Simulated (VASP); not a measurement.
# Ni (Im-3m) in VASP: a series of runs, part 2 of 2

VASP 6.6.1. Earlier steps stand in the parts before.

### 3 Relaxation of cell and atoms, RPBE

This run uses another cell than the first one, of 10.94 Å³/atom, 0.973 times its volume.

INCAR reads:

```
SYSTEM = Ni
  PREC = Accurate
  ENCUT = 600
  EDIFF = 1E-7
  ISMEAR = -1
  SIGMA = 0.1
  LREAL = .False.
  LASPH = .True.
  NELM = 80
  ALGO = Normal
  ISIF = 3
  LWAVE = .False.
  LCHARG = .False.
  GGA = RP
  IBRION = 2
  NSW = 80
  EDIFFG = -0.01
```

KPOINTS reads:

```
regular mesh
0
Gamma
  16 16 16
  0 0 0
```

POSCAR reads:

```
Ni
1.0
   -1.3984527048      1.3984527048      1.3984527048
    1.3984527048     -1.3984527048      1.3984527048
    1.3984527048      1.3984527048     -1.3984527048
Ni
1
Direct
    0.0000000000      0.0000000000      0.0000000000
```

Potentials or basis: VASP PAW PBE potentials, release 64 (Ni).

Launch:

```
cat potpaw_PBE.64/Ni/POTCAR > POTCAR
mpirun -np 1 vasp_std > vasp.out
```

OUTCAR:

```text
SYSTEM = Ni
   PREC = Accurate
   ENCUT = 600
   EDIFF = 1E-7
   ISMEAR = -1
   LREAL = .False.
   LASPH = .True.
   NELM = 80
   ISIF = 3
   GGA = RP
   IBRION = 2
   NSW = 80
   EDIFFG = -0.01

 ion  position               nearest neighbor table
   1  0.000  0.000  0.000-

  LATTYP: Found a body centered cubic cell.
 ALAT       =     2.7969054096

  Lattice vectors:

 A1 = (  -1.3984527048,   1.3984527048,   1.3984527048)
 A2 = (   1.3984527048,  -1.3984527048,   1.3984527048)
 A3 = (   1.3984527048,   1.3984527048,  -1.3984527048)

Analysis of symmetry for initial positions (statically):
=====================================================================
 Subroutine PRICEL returns:
 Original cell was already a primitive cell.

[... 248 lines left out ...]

 E-fermi :   8.8658     XC(G=0): -12.9290

 val. band max:        8.8632674718   @ k =  -0.3750   0.4375   0.1875
 cond. band min:       8.8726074685   @ k =  -0.4375  -0.4375   0.2500
 fundamental gap:      0.0093399967
 Fermi energy:         8.8657560309

 k-point     1 :       0.0000    0.0000    0.0000
  band No.  band energies     occupation
      1       0.2737      2.00000
      2       7.0615      2.00000
      3       7.0615      2.00000
      4       7.0615      2.00000
      5       8.3132      1.99206
      6       8.3132      1.99206
      7      34.9378      0.00000
      8      34.9378      0.00000
      9      34.9378      0.00000
[... 265 lines left out ...]
 k-point    24 :       0.2500    0.1875   -0.0000
  band No.  band energies     occupation
      1       4.7313      2.00000
      2       6.3331      2.00000
      3       6.6324      2.00000
      4       8.1102      1.99895
      5       8.5166      1.94089
      6       9.7351      0.00034
      7      20.5421      0.00000
      8      22.6761      0.00000
      9      28.8802      0.00000

 [... further k-points ...]
[... 5 lines left out ...]
  --------------------------------------------------------------------------------------
  -------------------------------------------------------------------------------------
  Total        0.0012925      0.0012925      0.0012925      0.0000000     -0.0000000      0.0000000
  in kB        0.1840429      0.1840429      0.1840429      0.0000000     -0.0000000      0.0000000
  external PRESSURE =       0.1840429 kB  Pullay stress =       0.0000000 kB
[... 16 lines left out ...]
  FREE ENERGIE OF THE ION-ELECTRON SYSTEM (eV)
  ---------------------------------------------------
  free  energy   TOTEN  =        -4.8738815112 eV

  energy  without entropy=       -4.8002154815  energy(sigma->0) =       -4.83704850

 reached required accuracy - stopping structural energy minimisation
```

OSZICAR:

```text
N       E                     dE             d eps       ncg     rms          rms(c)
DAV:   1     0.254264048888E+02    0.25426E+02   -0.56092E+03  2658   0.169E+03
DAV:   2    -0.533701613788E+01   -0.30763E+02   -0.29730E+02  2630   0.174E+02
DAV:   3    -0.576712711373E+01   -0.43011E+00   -0.42879E+00  2906   0.275E+01
[... 25 lines left out ...]
DAV:   3    -0.487619111825E+01    0.39970E-01   -0.31126E-01  2700   0.859E+00    0.365E-01
DAV:   4    -0.487388068459E+01    0.23104E-02   -0.36222E-03  3388   0.478E-01    0.625E-02
DAV:   5    -0.487388690141E+01   -0.62168E-05   -0.11808E-04  2782   0.145E-01    0.380E-02
DAV:   6    -0.487388170346E+01    0.51979E-05   -0.42068E-06  3383   0.311E-02    0.184E-03
DAV:   7    -0.487388141819E+01    0.28527E-06   -0.66333E-08  1586   0.248E-03    0.893E-04
DAV:   8    -0.487388151117E+01   -0.92973E-07   -0.22289E-08  1314   0.157E-03
   3 F= -.48738815E+01 E0= -.48370485E+01  d E =-.496156E-02
```

CONTCAR:

```text
Ni
   1.00000000000000
    -1.4116410685410163    1.4116410685410163    1.4116410685410163
     1.4116410685410163   -1.4116410685410163    1.4116410685410163
     1.4116410685410163    1.4116410685410163   -1.4116410685410163
  Ni
     1
Direct
     0.0000000000000000    0.0000000000000000    0.0000000000000000

  0.00000000E+00  0.00000000E+00  0.00000000E+00
```

Wall time 42 s (1 thread of Intel Xeon Platinum 8175M at 2.50GHz (Skylake/Cascade Lake), shared host); peak memory 0.14 GiB.

What came out:

* Free energy: -4.8739 eV
* Relaxed volume: 11.25 Å³/atom
* Relaxed cell: a = 2.445 Å, b = 2.445 Å, c = 2.445 Å, α = 109.47°, β = 109.47°, γ = 109.47°
* Space group after relaxing (to 0.05 Å): Im-3m (No. 229)
* Energy gained by relaxing: 5.0 meV/atom
* Ionic steps: 3
* Pressure after relaxing: 0.0 GPa
* Band gap on the k mesh: zero (band 5 reaches 9.22 eV, above the bottom of band 6 at 8.25 eV)

Step by step:
```csv
step,energy change (eV),largest force (eV/Å),pressure (GPa),volume (Å³)
1,0.0000,0.0000,5.26,10.94
2,-0.0017,0.0000,-3.80,11.52
3,-0.0050,0.0000,0.02,11.25
```

Final structure:
```yaml
crystal:
  lattice:
    - [-1.41164, 1.41164, 1.41164]
    - [1.41164, -1.41164, 1.41164]
    - [1.41164, 1.41164, -1.41164]
  atoms:
    - { symbol: Ni, position: [0.00000, 0.00000, 0.00000] }
```

Caveat: the PAW data sets were made with another functional, which shifts forces and pressure a little; the run has no spin polarisation. Spin polarisation is off, so any magnetic state and its effect on volume and gap are missing.

### 4 Single point, RPBE, collinear spin, antiferromagnetic start

This run uses another cell than the first one: it holds 2 atoms, not 1.

INCAR reads:

```
ALGO = Normal ; EDIFF = 1E-7
ENCUT = 520 ; GGA = RP
ISIF = 2 ; ISMEAR = -1
ISPIN = 2 ; LASPH = True
LCHARG = False ; LMAXMIX = 4
LORBIT = 11 ; LREAL = False
LWAVE = False ; MAGMOM = 0.8 -0.8
NBANDS = 21 ; NELM = 150
PREC = Accurate ; SIGMA = 0.05
```

KPOINTS reads:

```
k-points
0
Gamma
  11 11 11
```

POSCAR reads:

```
Ni
1.0
    2.8195108465      0.0000000000      0.0000000000
    0.0000000000      2.8195108465      0.0000000000
    0.0000000000      0.0000000000      2.8195108465
Ni
2
Direct
    0.0000000000      0.0000000000      0.0000000000
    0.5000000000      0.5000000000      0.5000000000
```

Launch:

```
cat potpaw_PBE.64/Ni/POTCAR > POTCAR
mpirun -np 1 vasp_std > vasp.out
```

It took 30 s on 1 thread of Intel Xeon 6975P-C, shared host; peak memory 0.17 GiB.

It converged, with:

- Free energy: -9.6932 eV
- Pressure: 0.2 GPa
- Band gap on the k mesh: zero (filled and empty bands overlap)
- Net moment: 0.00 μB per cell
- Valence electrons inside the program's atomic spheres: Ni 9.26

Levels at points of the mesh, in eV from the Fermi level:
Spin up:
| k point | band 7 | band 8 | band 9 | band 10 | band 11 | band 12 | band 13 | band 14 |
| --- | --- | --- | --- | --- | --- | --- | --- | --- |
| (0.00, 0.00, 0.00) | -0.54 | -0.54 | 0.16 | 0.16 | 0.16 | 9.72 | 9.72 | 9.72 |
Spin down:
| k point | band 8 | band 9 | band 10 | band 11 | band 12 | band 13 |
| --- | --- | --- | --- | --- | --- | --- |
| (0.00, 0.00, 0.00) | -0.54 | 0.16 | 0.16 | 0.16 | 9.72 | 9.72 |

Caveat: the PAW data sets were made with another functional, which shifts forces and pressure a little.

### 5 Single point, RPBE, collinear spin, ferromagnetic start (volume scaled by 1.04)

INCAR reads:

```
PREC = Accurate
ENCUT = 520
EDIFF = 1E-7
ISMEAR = -1
SIGMA = 0.05
LREAL = F
LASPH = T
NELM = 150
ALGO = Normal
ISIF = 2
LWAVE = F
LCHARG = F
ISPIN = 2
MAGMOM = -0.605 -0.605
LORBIT = 11
LMAXMIX = 4
GGA = RP
NBANDS = 21
```

KPOINTS reads:

```
regular mesh
0
Gamma
  13 13 13
```

POSCAR reads:

```
Ni
1.0
    2.8566139283      0.0000000000      0.0000000000
    0.0000000000      2.8566139283      0.0000000000
    0.0000000000      0.0000000000      2.8566139283
Ni
2
Direct
    0.0000000000      0.0000000000      0.0000000000
    0.5000000000      0.5000000000      0.5000000000
```

Launch:

```
cat potpaw_PBE.64/Ni/POTCAR > POTCAR
mpirun -np 1 vasp_std > vasp.out
```

Run time: 43 s. Hardware: 1 thread of Intel Xeon 6975P-C, shared host; peak memory 0.19 GiB.

The run converged. Its results:

```yaml
Free_energy: -9.7272 eV
Pressure: -4.5 GPa
Net_moment: -1.19 μB per cell
Site_moments: Ni -0.61 μB
Valence_electrons_inside_the_program's_atomic_spheres: Ni 9.19
```

Levels at points of the mesh, in eV from the Fermi level:
Spin up:
| k point | band 8 | band 9 | band 10 | band 11 | band 12 | band 13 |
| --- | --- | --- | --- | --- | --- | --- |
| (0.00, 0.00, 0.00) | -0.35 | 0.47 | 0.47 | 0.47 | 9.40 | 9.40 |
Spin down:
| k point | band 7 | band 8 | band 9 | band 10 | band 11 | band 12 | band 13 | band 14 | band 15 | band 16 |
| --- | --- | --- | --- | --- | --- | --- | --- | --- | --- | --- |
| (0.00, 0.00, 0.00) | -0.88 | -0.88 | -0.36 | -0.36 | -0.36 | 9.39 | 9.39 | 9.39 | 14.96 | 14.96 |

Caveat: the cell differs from its parent crystal (volume scaled by 1.04); the PAW data sets were made with another functional, which shifts forces and pressure a little.

### 6 Summary

| task | spin | cell | k mesh | cutoff (eV) | smearing | gap on the mesh (eV) | pressure (GPa) | moment (μB) |
| --- | --- | --- | --- | --- | --- | --- | --- | --- |
| single point | off | a = 2.445 Å, angles 109.5°, 1 atom | 16 × 16 × 16 | 520 | fermi-dirac 0.1 eV | none | 0.2 | - |
| relaxation of cell and atoms | off | relaxed from a = 2.422 Å, angles 109.5°, 1 atom | 16 × 16 × 16 | 600 | fermi-dirac 0.1 eV | none | 0.0 | - |
| single point | collinear, antiferromagnetic start | a = 2.820 Å, 2 atoms | 11 × 11 × 11 | 520 | fermi-dirac 0.05 eV | none | 0.2 | 0.00 |
| single point | collinear, ferromagnetic start | a = 2.857 Å, 2 atoms | 13 × 13 × 13 | 520 | fermi-dirac 0.05 eV | none | -4.5 | 1.19 |

Alike in all rows: level RPBE; potentials or basis VASP PAW PBE potentials, release 64 (Ni).

Caveats: the PAW data sets were made with another functional, which shifts forces and pressure a little.

Total energies depend on the potentials used, so only differences within one code and one set of settings carry meaning.
